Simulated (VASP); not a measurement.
Hf, 1 atom in the cell. Symmetry: Im-3m, No. 229, cubic system. The conventional cell has a = 2.964 Å, b = 2.964 Å, c = 2.964 Å, α = 90.00°, β = 90.00°, γ = 90.00°. Within 3.4 Å of Hf (site symmetry m-3m) lie 14 Hf at 2.57 to 2.96 Å. This isn't the form of Hf at room conditions, which is hcp.

| Quantity | Value |
| --- | --- |
| Program | VASP 6.6.1 |
| Task | single point |
| Functional | PBEsol |
| Potentials or basis | VASP PAW PBE potentials, release 64 (Hf_pv) |
| Cutoff | 500 eV |
| k mesh | 18 × 18 × 18 |
| Occupations | fermi-dirac, width 0.08 eV |
| Spin | no spin polarisation |
| Dipole correction | no |
| Further INCAR settings | ALGO = Normal; EDIFF = 1e-06; NBANDS = 11 |

Potentials or basis: VASP PAW PBE potentials, release 64 (Hf_pv).

The run is started by

```console
$ cat potpaw_PBE.64/Hf_pv/POTCAR > POTCAR
$ mpirun -np 1 vasp_std > vasp.out
```

Hardware: 1 thread of Intel Xeon 8481C (shared host).

**Question.** Estimate the wall time of this run.

**Answer.** Run time: 22 s on 1 thread of Intel Xeon 8481C, with other jobs on the host, peak memory 0.15 GiB. Counts: scf iterations 10, k points 195.
